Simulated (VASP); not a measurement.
# Si10H4F: single point with PBE

System: Si10H4F, a slab with vacuum.

```
CELL_PARAMETERS angstrom
7.67918 0.00000 0.00000
0.00000 7.67918 0.00000
0.00000 0.00000 19.25550
ATOMIC_POSITIONS crystal
H 0.40939 0.00000 0.05193
H 0.09061 0.00000 0.05193
H 0.90939 0.00000 0.05193
H 0.59061 0.00000 0.05193
H 0.40939 0.50000 0.05193
H 0.09061 0.50000 0.05193
H 0.90939 0.50000 0.05193
H 0.59061 0.50000 0.05193
Si 0.25000 0.00000 0.09688
Si 0.75000 0.00000 0.09688
Si 0.25000 0.50000 0.09688
Si 0.75000 0.50000 0.09688
Si 0.22655 0.25401 0.15784
Si 0.71604 0.23473 0.16708
Si 0.28636 0.75442 0.15868
Si 0.80744 0.75632 0.16391
Si 0.97394 0.17040 0.23899
Si 0.45608 0.19981 0.22688
Si 0.04954 0.84768 0.24407
Si 0.54657 0.74190 0.22969
Si 0.00805 0.81299 0.37132
Si 0.52236 0.99253 0.31044
Si 0.14836 0.40510 0.36713
Si 0.44117 0.46660 0.28282
Si 0.26354 0.94843 0.39854
Si 0.79912 0.07545 0.36057
Si 0.23200 0.14658 0.47789
Si 0.66221 0.39653 0.39260
F 0.52450 0.29956 0.48763
F 0.15775 0.19976 0.56730
```

```yaml
Program: VASP 6.6.1
Task: single point
Functional: PBE
Potentials_or_basis: VASP PAW PBE potentials, release 64 (H, Si, F)
Cutoff: 520 eV
k_mesh: 2 × 2 × 1
Occupations: fermi-dirac, width 0.05 eV
Spin: no spin polarisation
```

```yaml
Largest_force: 4.966 eV/Å
Band_gap_on_the_k_mesh: 0.02 eV
```

Forces on the atoms (eV/Å):
```
H   -0.508  0.244 -0.188
H    0.537 -0.350 -0.194
H   -0.518  0.269 -0.131
H    0.527 -0.373 -0.112
H   -0.490 -0.177 -0.071
H    0.558  0.146 -0.062
H   -0.630 -0.401 -0.132
H    0.496  0.339  0.049
Si  -0.207  0.477 -1.432
Si   0.035 -0.240 -0.744
Si  -0.153  0.787 -0.833
Si   0.458 -0.445  0.655
Si  -1.319 -1.227  1.285
Si   1.088  0.856 -0.030
Si  -0.208  0.056  2.194
Si  -0.426 -0.341  0.937
Si   0.072 -0.248  0.264
Si   0.869  0.761  0.593
Si  -0.301  0.139 -0.759
Si  -0.986 -0.207  0.583
Si  -0.665 -0.201 -0.553
Si  -0.253 -0.992  0.312
Si   0.367 -0.339 -0.301
Si   0.113  0.199  2.050
Si   1.174 -1.141 -1.557
Si   0.131  0.814 -0.491
Si  -0.008  3.971  2.982
Si  -0.611 -1.275  0.763
F   -0.128  0.068 -1.754
F    0.985 -1.168 -3.324
```

Levels at points of the mesh, in eV from the valence-band top:
| k point | band 48 | band 49 | band 50 | band 51 | band 52 | band 53 | band 54 | band 55 |
| --- | --- | --- | --- | --- | --- | --- | --- | --- |
| (0.00, 0.00, 0.00) | -0.82 | -0.65 | -0.30 | -0.14 | 0.04 | 0.30 | 0.69 | 0.97 |
| (0.50, 0.00, 0.00) | -0.94 | -0.67 | -0.39 | -0.19 | 0.16 | 0.63 | 0.70 | 0.92 |
| (0.00, 0.50, 0.00) | -0.97 | -0.84 | -0.48 | -0.08 | 0.11 | 0.39 | 0.62 | 0.96 |
| (0.50, 0.50, 0.00) | -1.04 | -0.92 | -0.70 | 0.00 | 0.02 | 0.56 | 0.67 | 0.84 |

Wall time 19 min on 1 thread of Oxide Virtual Turin-like Processor (shared host), peak memory 1.1 GiB.

Caveat: the smearing spreads over this small gap; there is no dipole correction, which matters where the two faces differ.
